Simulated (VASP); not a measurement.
The system is Si.

```
CELL_PARAMETERS angstrom
3.95887 0.00000 0.00000
0.00000 5.59869 0.00000
0.00000 0.00000 3.79616
ATOMIC_POSITIONS crystal
Si 0.00000 0.00000 0.00000
Si 0.50000 0.25000 0.00000
Si 0.50000 0.50000 0.49999
Si 0.00000 0.75000 0.49999
```

Base run:

* Program: VASP 6.6.1
* Functional: PBE
* Potentials or basis: VASP PAW PBE potentials, release 64 (Si)
* Cutoff: 500 eV
* k mesh: 10 × 6 × 10
* Occupations: gaussian, width 0.02 eV
* Spin: no spin polarisation

Its results: band gap on the k mesh 0.50 eV; pressure -2.2 GPa; largest force 0.325 eV/Å.

Problem. The run is repeated on the same cell with these changes: k mesh from 10 × 6 × 10 to 4 × 4 × 6; occupations from gaussian, width 0.02 eV to gaussian, width 0.1 eV. What comes out?

Solution. Band gap on the k mesh 0.58 eV; pressure -2.2 GPa; largest force 0.336 eV/Å.

Caveats: the stress differs along the axes, from -5 to 2 GPa.

A k mesh can miss the band edges.

Time and hardware: of two timed runs behind this (PBE single point; inputs of 4 atoms), the shorter needed 54 s of wall time and the longer 3.4 min, on one MPI rank of Intel Xeon (Emerald Rapids). Launch command: `mpirun -np 1 vasp_std > vasp.out`. The hosts were shared with other jobs, which can slow a run.
